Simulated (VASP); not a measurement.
# MgO (Fm-3m) in VASP: single point with r2SCAN

Aim: the single point of MgO with r2SCAN.

Everything below comes from runs of VASP 6.6.1. Logs are shortened: lines on timing, memory, paths and dates and some standing lists are left out, and cuts for length are marked.

## 1. The cell of the first run

The structure is cubic, space group Fm-3m (No. 225). Conventional cell: a = 4.215 Å, b = 4.215 Å, c = 4.215 Å, α = 90.00°, β = 90.00°, γ = 90.00°. Mg (site symmetry m-3m) has 6 O at 2.11 Å within 2.8 Å. Within 2.8 Å of O (site symmetry m-3m) lie 6 Mg at 2.11 Å.

## 2. Single point, r2SCAN

POSCAR reads:

```
MgO
1.0
    0.0000000000      2.1074622177      2.1074622177
    2.1074622177      0.0000000000      2.1074622177
    2.1074622177      2.1074622177      0.0000000000
Mg O
1 1
Direct
    0.0000000000      0.0000000000      0.0000000000
    0.5000000000      0.5000000000      0.5000000000
```

INCAR.step1 reads:

```
SYSTEM = MgO
  PREC = Accurate
  ENCUT = 660
  ISMEAR = 0
  SIGMA = 0.02
  LREAL = .False.
  LASPH = .True.
  NELM = 120
  NBANDS = 11
  GGA = PE
  ALGO = Normal
  EDIFF = 1E-5
  LWAVE = .True.
  LCHARG = .False.
  GGA_COMPAT = .False.
```

INCAR.step2 reads:

```
SYSTEM = MgO
  PREC = Accurate
  ENCUT = 660
  EDIFF = 1E-6
  ISMEAR = 0
  SIGMA = 0.02
  LREAL = .False.
  LASPH = .True.
  NELM = 120
  ALGO = Normal
  ISIF = 2
  LWAVE = .False.
  LCHARG = .True.
  METAGGA = R2SCAN
  LMIXTAU = .True.
  LELF = .True.
  LVHAR = .True.
  NBANDS = 11
  ISTART = 1
  GGA_COMPAT = .False.
```

KPOINTS reads:

```
regular mesh
0
Gamma
  10 10 10
  0 0 0
```

Potentials or basis: VASP PAW PBE potentials, release 64 (Mg, O).

Command:

```sh
$ cat potpaw_PBE.64/Mg/POTCAR potpaw_PBE.64/O/POTCAR > POTCAR
$ cp INCAR.step1 INCAR
$ mpirun -np 1 vasp_std > vasp.out
$ cp INCAR.step2 INCAR
$ mpirun -np 1 vasp_std > vasp.out
```

OUTCAR:

```text
SYSTEM = MgO
   PREC = Accurate
   ENCUT = 660
   EDIFF = 1E-6
   ISMEAR = 0
   LREAL = .False.
   LASPH = .True.
   NELM = 120
   ISIF = 2
   METAGGA = R2SCAN
   ISTART = 1

 ion  position               nearest neighbor table
   1  0.000  0.000  0.000-   2 2.11   2 2.11   2 2.11   2 2.11   2 2.11   2 2.11
   2  0.500  0.500  0.500-   1 2.11   1 2.11   1 2.11   1 2.11   1 2.11   1 2.11

  LATTYP: Found a face centered cubic cell.
 ALAT       =     4.2149244354

  Lattice vectors:

 A1 = (   0.0000000000,   2.1074622177,   2.1074622177)
 A2 = (   2.1074622177,   0.0000000000,   2.1074622177)
 A3 = (   2.1074622177,   2.1074622177,   0.0000000000)

Analysis of symmetry for initial positions (statically):
=====================================================================
 Subroutine PRICEL returns:
 Original cell was already a primitive cell.

 Routine SETGRP: Setting up the symmetry group for a
 face centered cubic supercell.

 Subroutine GETGRP returns: Found 48 space group operations
 (whereof 48 operations were pure point group operations)
 out of a pool of 48 trial point group operations.

The static configuration has the point symmetry O_h .

Analysis of symmetry for dynamics (positions and initial velocities):
=====================================================================
 Subroutine PRICEL returns:
 Original cell was already a primitive cell.

 Routine SETGRP: Setting up the symmetry group for a
 face centered cubic supercell.

 Subroutine GETGRP returns: Found 48 space group operations
 (whereof 48 operations were pure point group operations)
 out of a pool of 48 trial point group operations.

The dynamic configuration has the point symmetry O_h .

 Subroutine INISYM returns: Found 48 space group operations
 (whereof 48 operations are pure point group operations),
 and found     1 'primitive' translations

----------------------------------------------------------------------------------------

                                     Primitive cell

  volume of cell :      18.7202

  direct lattice vectors                    reciprocal lattice vectors
     0.000000000  2.107462218  2.107462218    -0.237252177  0.237252177  0.237252177
     2.107462218  0.000000000  2.107462218     0.237252177 -0.237252177  0.237252177
     2.107462218  2.107462218  0.000000000     0.237252177  0.237252177 -0.237252177

  length of vectors
     2.980401650  2.980401650  2.980401650     0.410932826  0.410932826  0.410932826

  position of ions in fractional coordinates (direct lattice)
     0.000000000  0.000000000  0.000000000
     0.500000000  0.500000000  0.500000000

  ion indices of the primitive-cell ions
   primitive index   ion index
                 1           1
                 2           2

----------------------------------------------------------------------------------------

 KPOINTS: regular mesh

Automatic generation of k-mesh.
 Grid dimensions read from file:
 generate k-points for:   10   10   10

 Generating k-lattice:

  Cartesian coordinates                     Fractional coordinates (reciprocal lattice)
    -0.023725218  0.023725218  0.023725218     0.100000000  0.000000000  0.000000000
     0.023725218 -0.023725218  0.023725218     0.000000000  0.100000000  0.000000000
     0.023725218  0.023725218 -0.023725218     0.000000000  0.000000000  0.100000000

  Length of vectors
     0.041093283  0.041093283  0.041093283

  Shift w.r.t. Gamma in fractional coordinates (k-lattice)
     0.000000000  0.000000000  0.000000000

 Subroutine IBZKPT returns following result:
 ===========================================

 Found     47 irreducible k-points:

 Following reciprocal coordinates:
            Coordinates               Weight
  0.000000  0.000000  0.000000      1.000000
  0.100000  0.000000  0.000000      8.000000
  0.200000  0.000000  0.000000      8.000000
  0.300000  0.000000  0.000000      8.000000
  0.400000  0.000000  0.000000      8.000000
  0.500000  0.000000  0.000000      4.000000
[... 16 lines left out ...]
  0.300000  0.300000  0.000000      6.000000
  0.400000  0.300000  0.000000     24.000000
 [... further k-points ...]
   k-points           NKPTS =     47   k-points in BZ     NKDIM =     47   number of bands    NBANDS=     11
   number of dos      NEDOS =    301   number of ions     NIONS =      2
   total plane-waves  NPLWV =  21952
   dimension x,y,z NGX =    28 NGY =   28 NGZ =   28
   dimension x,y,z NGXF=    56 NGYF=   56 NGZF=   56
   ions per type =               1   1
   NGX,Y,Z   is equivalent  to a cutoff of  15.62, 15.62, 15.62 a.u.
   NGXF,Y,Z  is equivalent  to a cutoff of  31.24, 31.24, 31.24 a.u.
 SYSTEM =  MgO
   PREC   = accura    normal or accurate (medium, high low for compatibility)
   ISTART =      1    job   : 0-new  1-cont  2-samecut
   ICHARG =      0    charge: 1-file 2-atom 10-const
   ISPIN  =      1    spin polarized calculation?
   LNONCOLLINEAR =      F non collinear calculations
   LSORBIT =      F    spin-orbit coupling
   LASPH  =      T    aspherical Exc in radial PAW
   ENCUT  =  660.0 eV  48.51 Ry    6.96 a.u.   6.24  6.24  6.24*2*pi/ulx,y,z
   NELM   =    120;   NELMIN=  2; NELMDL=  0     # of ELM steps
   EDIFF  = 0.1E-05   stopping-criterion for ELM
   LREAL  =      F    real-space projection
   EDIFFG = 0.1E-04   stopping-criterion for IOM
   NSW    =      0    number of steps for IOM
   IBRION =     -1    ionic relax: 0-MD 1-quasi-New 2-CG
   NFREE  =      0    steps in history (QN), initial steepest desc. (CG)
   ISIF   =      2    stress and relaxation
   ISYM   =      2    0-nonsym 1-usesym 2-fastsym
   POTIM  = 0.5000    time-step for ionic-motion
   TEBEG  =    0.0;   TEEND  =   0.0 temperature during run
   PSTRESS=    0.0 pullay stress
   NELECT =       8.0000    total number of electrons
   NUPDOWN=      -1.0000    fix difference up-down
   EMIN   =  10.00;   EMAX   =-10.00  energy-range for DOS
   EFERMI =   0.00;   METHOD = LEGACY
   ISMEAR =     0;   SIGMA  =   0.02  broadening in eV -4-tet -1-fermi 0-gaus
   EFERMI_NEDOS =   21; number of points for ismear=-14 and -15
   IALGO  =     38    algorithm
   IMIX   =      4    mixing-type and parameters
     AMIX     =   0.40;   BMIX     =  1.00
     AMIX_MAG =   1.60;   BMIX_MAG =  1.00
  volume/ion in A,a.u.               =       9.36        63.16
  Fermi-wavevector in a.u.,A,eV,Ry     =   1.233110  2.330239 20.688467  1.520559
  Thomas-Fermi vector in A             =   2.367853
   LORBIT       =      0    0 simple, 1 ext, 2 COOP (PROOUT), +10 PAW based schemes
   METAGGA = R2SCAN    functional components
   LHFCALC =     F    Hartree Fock is set to
   AEXX    =    0.0000 exact exchange contribution
   IVDW    =     0    specifies the selected vdW correction
   LEPSILON=     F    determine dielectric tensor
   LRPA    =     F    only Hartree local field effects (RPA)
 non-spin polarized calculation
 Gauss-broadening in eV      SIGMA  =   0.02
  energy-cutoff  :      660.00
  volume of cell :       18.72
 maximum number of plane-waves:       736
 NGX is ok and might be reduce to    28

 number of electron       7.9999999 magnetization

 Free energy of the ion-electron system (eV)
  ---------------------------------------------------
  ext. energy  EPLUGINS =         0.00000000
  ---------------------------------------------------
  free energy    TOTEN  =       -16.16600560 eV

  energy without entropy =      -16.16600560  energy(sigma->0) =      -16.16600560

 E-fermi :   2.9069     XC(G=0): -11.5817

 val. band max:        2.7577677222   @ k =   0.0000   0.0000   0.0000
 cond. band min:       8.3459345392   @ k =   0.0000   0.0000   0.0000
 fundamental gap:      5.5881668169
 Fermi energy:         2.9069322852

 k-point     1 :       0.0000    0.0000    0.0000
  band No.  band energies     occupation
      1     -15.4298      2.00000
      2       2.7578      2.00000
      3       2.7578      2.00000
      4       2.7578      2.00000
      5       8.3459      0.00000
      6      19.5851      0.00000
      7      19.5851      0.00000
      8      19.5851      0.00000
      9      23.7264      0.00000
     10      25.4901      0.00000
     11      25.4901      0.00000

 k-point     2 :       0.1000    0.0000    0.0000
  band No.  band energies     occupation
      1     -15.3264      2.00000
      2       2.1303      2.00000
      3       2.6887      2.00000
      4       2.6887      2.00000
      5       8.9607      0.00000
      6      18.3437      0.00000
      7      19.8367      0.00000
      8      19.8367      0.00000
      9      24.7681      0.00000
     10      24.7681      0.00000
     11      25.4143      0.00000

 k-point     3 :       0.2000    0.0000    0.0000
  band No.  band energies     occupation
      1     -15.0431      2.00000
      2       0.8177      2.00000
      3       2.5135      2.00000
      4       2.5135      2.00000
      5      10.1741      0.00000
      6      16.8324      0.00000
      7      20.3500      0.00000
      8      20.3500      0.00000
      9      24.0699      0.00000
     10      24.0699      0.00000
     11      26.4546      0.00000

 k-point     4 :       0.3000    0.0000    0.0000
  band No.  band energies     occupation
      1     -14.6631      2.00000
      2      -0.5129      2.00000
      3       2.3069      2.00000
      4       2.3069      2.00000
      5      11.1389      0.00000
      6      16.1803      0.00000
      7      20.4891      0.00000
      8      20.4891      0.00000
      9      24.5485      0.00000
     10      24.5485      0.00000
     11      25.8637      0.00000

 k-point     5 :       0.4000    0.0000    0.0000
  band No.  band energies     occupation
      1     -14.3256      2.00000
      2      -1.4840      2.00000
      3       2.1473      2.00000
      4       2.1473      2.00000
      5      11.5011      0.00000
      6      16.3377      0.00000
      7      20.2770      0.00000
      8      20.2770      0.00000
      9      25.3049      0.00000
     10      25.8979      0.00000
     11      25.8979      0.00000
[... 211 lines left out ...]
 k-point    21 :      -0.3000    0.2000    0.0000
  band No.  band energies     occupation
      1     -14.2493      2.00000
      2      -0.8949      2.00000
      3       0.9516      2.00000
      4       2.0886      2.00000
      5      12.9683      0.00000
      6      15.7437      0.00000
      7      18.1005      0.00000
      8      21.2698      0.00000
      9      24.2215      0.00000
     10      25.1811      0.00000
     11      29.3449      0.00000

 k-point    22 :      -0.2000    0.2000    0.0000
  band No.  band energies     occupation
      1     -14.5503      2.00000
      2      -0.3165      2.00000
      3       1.4210      2.00000
      4       2.3017      2.00000
      5      12.1250      0.00000
      6      15.6793      0.00000
      7      19.0189      0.00000
      8      21.7487      0.00000
      9      22.3431      0.00000
     10      25.4749      0.00000
     11      29.1036      0.00000

 k-point    23 :       0.3000    0.3000    0.0000
  band No.  band energies     occupation
      1     -14.4676      2.00000
      2      -0.3791      2.00000
      3       1.8067      2.00000
      4       1.8067      2.00000
      5      12.5736      0.00000
      6      14.1359      0.00000
      7      18.3513      0.00000
      8      21.9302      0.00000
      9      21.9303      0.00000
     10      28.2257      0.00000
     11      31.6756      0.00000

 k-point    24 :       0.4000    0.3000    0.0000
  band No.  band energies     occupation
      1     -14.2301      2.00000
      2      -0.8112      2.00000
      3       1.4430      2.00000
      4       1.6559      2.00000
      5      13.3223      0.00000
      6      13.8948      0.00000
      7      17.5107      0.00000
      8      22.2038      0.00000
      9      22.4252      0.00000
     10      29.0208      0.00000
     11      31.1907      0.00000

 [... further k-points ...]

------------------------ aborting loop because EDIFF is reached ----------------------------------------

  FORCE on cell =-STRESS in cart. coord.  units (eV):
  Direction    XX          YY          ZZ          XY          YZ          ZX
  --------------------------------------------------------------------------------------
  -------------------------------------------------------------------------------------
  Total       -0.3119826     -0.3119826     -0.3119826      0.0000000      0.0000000      0.0000000
  in kB      -26.7012517    -26.7012517    -26.7012517      0.0000000      0.0000000      0.0000000
  external PRESSURE =     -26.7012517 kB  Pullay stress =       0.0000000 kB

 VOLUME and BASIS-vectors are now :
 -----------------------------------------------------------------------------
  energy-cutoff  :      660.00
  volume of cell :       18.72
      direct lattice vectors                 reciprocal lattice vectors
     0.000000000  2.107462218  2.107462218    -0.237252177  0.237252177  0.237252177
     2.107462218  0.000000000  2.107462218     0.237252177 -0.237252177  0.237252177
     2.107462218  2.107462218  0.000000000     0.237252177  0.237252177 -0.237252177

 POSITION                                       TOTAL-FORCE (eV/Angst)
 -----------------------------------------------------------------------------------
      0.00000      0.00000      0.00000        -0.000000     -0.000000     -0.000000
      2.10746      2.10746      2.10746         0.000000      0.000000      0.000000
 -----------------------------------------------------------------------------------
    total drift:                                0.000000      0.000000      0.000000

  FREE ENERGIE OF THE ION-ELECTRON SYSTEM (eV)
  ---------------------------------------------------
  free  energy   TOTEN  =       -16.1660056019 eV

  energy  without entropy=      -16.1660056019  energy(sigma->0) =      -16.16600560
```

Wall time 38 s (1 thread of Intel Xeon 8481C, shared host); peak memory 0.17 GiB.

What came out:

- Free energy: -16.1660 eV
- Pressure: -2.7 GPa
- Band gap on the k mesh: 5.59 eV

Caveat: the PAW data sets were made with another functional, which shifts forces and pressure a little. r2SCAN opens gaps a little over a GGA but as a rule still falls short of measured ones.
